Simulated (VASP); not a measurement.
# Zn4SeS3 (I-42m) in VASP: a series of runs

The runs below take Zn4SeS3 through single point, with PBE.

All numbers are computed with VASP 6.6.1; they aren't measurements. Logs are shortened: lines on timing, memory, paths and dates and some standing lists are left out, and cuts for length are marked.

## (1) The cell of the first run

The structure is tetragonal, space group I-42m (No. 121). Conventional cell: a = 5.516 Å, b = 5.516 Å, c = 11.026 Å, α = 90.00°, β = 90.00°, γ = 90.00°. Zn (site symmetry m) has 3 S at 2.36 to 2.37 Å and 1 Se at 2.46 Å within 3.1 Å. Within 3.2 Å of Se (site symmetry -42m) lie 4 Zn at 2.46 Å. Within 3.1 Å of S (site symmetry -4) lie 4 Zn at 2.37 Å. Within 3.1 Å of S (site symmetry -42m) lie 4 Zn at 2.36 Å.

## (2) Single point, PBE

INCAR

```
PREC = Accurate
ENCUT = 520
EDIFF = 1E-6
ISMEAR = 0
SIGMA = 0.02
LREAL = F
LASPH = T
NELM = 100
ALGO = Normal
ISIF = 2
LWAVE = F
LCHARG = T
GGA = PE
LELF = T
LVHAR = T
NBANDS = 46
```

KPOINTS

```
Automatic mesh
0
Gamma
  8 8 8
```

POSCAR

```
Zn4SeS3
1.0
   -2.7579711000      2.7579711000      5.5128443000
    2.7579711000     -2.7579711000      5.5128443000
    2.7579711000      2.7579711000     -5.5128443000
Zn Se S
4 1 3
Direct
    0.3701030000      0.8863950000      0.0000000000
    0.1136050000      0.1136050000      0.4837080000
    0.8863950000      0.3701030000      0.0000000000
    0.6298970000      0.6298970000      0.5162920000
    0.5000000000      0.5000000000      0.0000000000
    0.7500000000      0.2500000000      0.5000000000
    0.2500000000      0.7500000000      0.5000000000
    0.0000000000      0.0000000000      0.0000000000
```

Potentials or basis: VASP PAW PBE potentials, release 64 (Zn, Se, S).

Command:

```bash
> cat potpaw_PBE.64/Zn/POTCAR potpaw_PBE.64/Se/POTCAR potpaw_PBE.64/S/POTCAR > POTCAR
> mpirun -np 1 vasp_std > vasp.out
```

OUTCAR:

```text
PREC = Accurate
   ENCUT = 520
   EDIFF = 1E-6
   ISMEAR = 0
   LREAL = F
   LASPH = T
   NELM = 100
   ISIF = 2
   GGA = PE

 ion  position               nearest neighbor table
   1  0.370  0.886  0.000-   8 2.36   6 2.37   7 2.37   5 2.46
   2  0.114  0.114  0.484-   8 2.36   7 2.37   6 2.37   5 2.46
   3  0.886  0.370  0.000-   8 2.36   7 2.37   6 2.37   5 2.46
   4  0.630  0.630  0.516-   8 2.36   7 2.37   6 2.37   5 2.46
   5  0.500  0.500  0.000-   4 2.46   1 2.46   3 2.46   2 2.46
   6  0.750  0.250  0.500-   2 2.37   3 2.37   4 2.37   1 2.37
   7  0.250  0.750  0.500-   1 2.37   2 2.37   4 2.37   3 2.37
   8  0.000  0.000  0.000-   2 2.36   4 2.36   3 2.36   1 2.36

  LATTYP: Found a body centered tetragonal cell.
 ALAT       =     5.5159422000
 C/A-ratio  =     1.9988767468

  Lattice vectors:

 A1 = (  -2.7579711000,   2.7579711000,   5.5128443000)
 A2 = (   2.7579711000,  -2.7579711000,   5.5128443000)
 A3 = (   2.7579711000,   2.7579711000,  -5.5128443000)

Analysis of symmetry for initial positions (statically):
=====================================================================
 Subroutine PRICEL returns:
 Original cell was already a primitive cell.

 Routine SETGRP: Setting up the symmetry group for a
 body centered tetragonal supercell.

 Subroutine GETGRP returns: Found  8 space group operations
 (whereof  8 operations were pure point group operations)
 out of a pool of 16 trial point group operations.

The static configuration has the point symmetry D_2d.

Analysis of symmetry for dynamics (positions and initial velocities):
=====================================================================
 Subroutine PRICEL returns:
 Original cell was already a primitive cell.

 Routine SETGRP: Setting up the symmetry group for a
 body centered tetragonal supercell.

 Subroutine GETGRP returns: Found  8 space group operations
 (whereof  8 operations were pure point group operations)
 out of a pool of 16 trial point group operations.

The dynamic configuration has the point symmetry D_2d.

 Subroutine INISYM returns: Found  8 space group operations
 (whereof  8 operations are pure point group operations),
 and found     1 'primitive' translations

----------------------------------------------------------------------------------------

[... 107 lines left out ...]
   NSW    =      0    number of steps for IOM
   IBRION =     -1    ionic relax: 0-MD 1-quasi-New 2-CG
   NFREE  =      0    steps in history (QN), initial steepest desc. (CG)
   ISIF   =      2    stress and relaxation
   ISYM   =      2    0-nonsym 1-usesym 2-fastsym
   POTIM  = 0.5000    time-step for ionic-motion
   TEBEG  =    0.0;   TEEND  =   0.0 temperature during run
   PSTRESS=    0.0 pullay stress
   NELECT =      72.0000    total number of electrons
   NUPDOWN=      -1.0000    fix difference up-down
   EMIN   =  10.00;   EMAX   =-10.00  energy-range for DOS
   EFERMI =   0.00;   METHOD = LEGACY
   ISMEAR =     0;   SIGMA  =   0.02  broadening in eV -4-tet -1-fermi 0-gaus
   EFERMI_NEDOS =   21; number of points for ismear=-14 and -15
   IALGO  =     38    algorithm
   IMIX   =      4    mixing-type and parameters
     AMIX     =   0.40;   BMIX     =  1.00
     AMIX_MAG =   1.60;   BMIX_MAG =  1.00
  volume/ion in A,a.u.               =      20.97       141.49
  Fermi-wavevector in a.u.,A,eV,Ry     =   1.234944  2.333706 20.750066  1.525087
  Thomas-Fermi vector in A             =   2.369614
   LORBIT       =      0    0 simple, 1 ext, 2 COOP (PROOUT), +10 PAW based schemes
   GGA     = PE    functional components
   LHFCALC =     F    Hartree Fock is set to
   AEXX    =    0.0000 exact exchange contribution
   IVDW    =     0    specifies the selected vdW correction
   LEPSILON=     F    determine dielectric tensor
   LRPA    =     F    only Hartree local field effects (RPA)
 non-spin polarized calculation
 Gauss-broadening in eV      SIGMA  =   0.02
  energy-cutoff  :      520.00
  volume of cell :      167.73
 maximum number of plane-waves:      4566
   NGX = 25   NGY = 25   NGZ = 25

 number of electron      72.0000001 magnetization

 Free energy of the ion-electron system (eV)
  ---------------------------------------------------
  ext. energy  EPLUGINS =         0.00000000
  ---------------------------------------------------
  free energy    TOTEN  =       -26.54328627 eV

  energy without entropy =      -26.54328627  energy(sigma->0) =      -26.54328627

 E-fermi :   1.8594     XC(G=0):  -9.4397

 val. band max:        1.7638934112   @ k =   0.0000   0.0000   0.0000
 cond. band min:       3.5308918375   @ k =   0.0000   0.0000   0.0000
 fundamental gap:      1.7669984262
 Fermi energy:         1.8594374375

 k-point     1 :       0.0000    0.0000    0.0000
  band No.  band energies     occupation
      1     -11.2513      2.00000
      2     -10.1543      2.00000
      3     -10.1276      2.00000
      4     -10.0568      2.00000
      5      -4.5578      2.00000
      6      -4.5559      2.00000
[... 1165 lines left out ...]
     45       9.1009      0.00000
     46       9.1215      0.00000

 [... further k-points ...]

------------------------ aborting loop because EDIFF is reached ----------------------------------------

  FORCE on cell =-STRESS in cart. coord.  units (eV):
  Direction    XX          YY          ZZ          XY          YZ          ZX
  --------------------------------------------------------------------------------------
  -------------------------------------------------------------------------------------
  Total        0.1596007      0.1596007      0.1584180      0.0000000      0.0000000      0.0000000
  in kB        1.5245094      1.5245094      1.5132126      0.0000000      0.0000000      0.0000000
  external PRESSURE =       1.5207438 kB  Pullay stress =       0.0000000 kB

 VOLUME and BASIS-vectors are now :
 -----------------------------------------------------------------------------
  energy-cutoff  :      520.00
  volume of cell :      167.73
      direct lattice vectors                 reciprocal lattice vectors
    -2.757971100  2.757971100  5.512844300     0.000000000  0.181292690  0.090697283
     2.757971100 -2.757971100  5.512844300     0.181292690  0.000000000  0.090697283
     2.757971100  2.757971100 -5.512844300     0.181292690  0.181292690  0.000000000

 POSITION                                       TOTAL-FORCE (eV/Angst)
 -----------------------------------------------------------------------------------
      1.42392     -1.42392      6.92688         0.003231     -0.003231      0.002359
      1.33405      1.33405     -1.41403        -0.003231     -0.003231     -0.002359
     -1.42392      1.42392      6.92688        -0.003231      0.003231      0.002359
      1.42392      1.42392      4.09881         0.003231      0.003231     -0.002359
      0.00000      0.00000      5.51284         0.000000     -0.000000      0.000000
     -0.00000      2.75797      2.75642        -0.000000     -0.000000      0.000000
      2.75797     -0.00000      2.75642         0.000000     -0.000000      0.000000
      0.00000      0.00000      0.00000        -0.000000     -0.000000      0.000000
 -----------------------------------------------------------------------------------
    total drift:                               -0.000014     -0.000014     -0.000024

  FREE ENERGIE OF THE ION-ELECTRON SYSTEM (eV)
  ---------------------------------------------------
  free  energy   TOTEN  =       -26.5432862748 eV

  energy  without entropy=      -26.5432862748  energy(sigma->0) =      -26.54328627
```

stdout:

```text
POSCAR found type information on POSCAR ZnSeS
 POSCAR found :  3 types and       8 ions
 scaLAPACK will be used
 LDA part: xc-table for (Slater+PW92), standard interpolation
 POSCAR, INCAR and KPOINTS ok, starting setup
 FFT: planning ... GRIDC
 FFT: planning ... GRID_SOFT
 FFT: planning ... GRID
 WAVECAR not read
 entering main loop
```

It took 17 min on 1 thread of AMD EPYC 9755, shared host; peak memory 0.55 GiB.

What came out:

```
Free energy            : -26.5433 eV
Pressure               : 0.2 GPa
Largest force          : 0.005 eV/Å
Band gap on the k mesh : 1.77 eV
```

Forces on the atoms (eV/Å):
```
Zn   0.003 -0.003  0.002
Zn  -0.003 -0.003 -0.002
Zn  -0.003  0.003  0.002
Zn   0.003  0.003 -0.002
Se   0.000  0.000  0.000
S    0.000  0.000  0.000
S    0.000  0.000  0.000
S    0.000  0.000  0.000
```

Levels at points of the mesh, in eV from the valence-band top:
```
           k point  band 32  band 33  band 34  band 35  band 36  band 37  band 38  band 39  band 40  band 41
(0.00, 0.00, 0.00)    -2.11    -2.11     0.00     0.00     0.00     1.77     3.34     3.88     5.62     5.64
(0.50, 0.00, 0.00)    -1.77    -1.54    -1.52    -1.02    -0.72     4.44     4.44     4.93     5.07     5.28
(0.50, 0.50, 0.00)    -1.02    -0.98    -0.79    -0.66    -0.59     2.99     3.11     4.46     4.68     6.33
(0.50, 0.50, 0.50)    -1.95    -1.37    -1.37    -0.99    -0.99     3.19     3.46     3.90     3.90     4.20
```

A k mesh can miss the band edges.

## (3) Single point, PBE

INCAR

```
SYSTEM = Zn4SeS3
ALGO = Normal
EDIFF = 1E-6
ENCUT = 520
GGA = PE
ISIF = 2
ISMEAR = 0
LASPH = .TRUE.
LCHARG = .FALSE.
LREAL = .FALSE.
LWAVE = .FALSE.
NBANDS = 46
NELM = 100
PREC = Accurate
SIGMA = 0.02
```

KPOINTS

```
k-points
0
G
  8 8 8
  0 0 0
```

POSCAR is that of step 2.

Potentials or basis: VASP PAW PBE potentials, release 64 (Zn, Se, S).

Command:

```bash
> cat potpaw_PBE.64/Zn/POTCAR potpaw_PBE.64/Se/POTCAR potpaw_PBE.64/S/POTCAR > POTCAR
> mpirun -np 1 vasp_std > vasp.out
```

Run time: 15 min. Hardware: 1 thread of AMD EPYC 9755, shared host; peak memory 0.55 GiB.

Results (log left out):

```
Free energy            : -26.5433 eV
Pressure               : 0.2 GPa
Largest force          : 0.005 eV/Å
Band gap on the k mesh : 1.77 eV
```

Forces on the atoms (eV/Å):
```
Zn   0.003 -0.003  0.002
Zn  -0.003 -0.003 -0.002
Zn  -0.003  0.003  0.002
Zn   0.003  0.003 -0.002
Se   0.000  0.000  0.000
S    0.000  0.000  0.000
S    0.000  0.000  0.000
S    0.000  0.000  0.000
```

Levels at points of the mesh, in eV from the valence-band top:
```csv
k point,band 33,band 34,band 35,band 36,band 37,band 38,band 39,band 40
"(0.00, 0.00, 0.00)",-2.11,0.00,0.00,0.00,1.77,3.34,3.88,5.62
"(0.50, 0.00, 0.00)",-1.54,-1.52,-1.02,-0.72,4.44,4.44,4.93,5.07
"(0.50, 0.50, 0.00)",-0.98,-0.79,-0.66,-0.59,2.99,3.11,4.46,4.68
"(0.50, 0.50, 0.50)",-1.37,-1.37,-0.99,-0.99,3.19,3.46,3.90,3.90
```
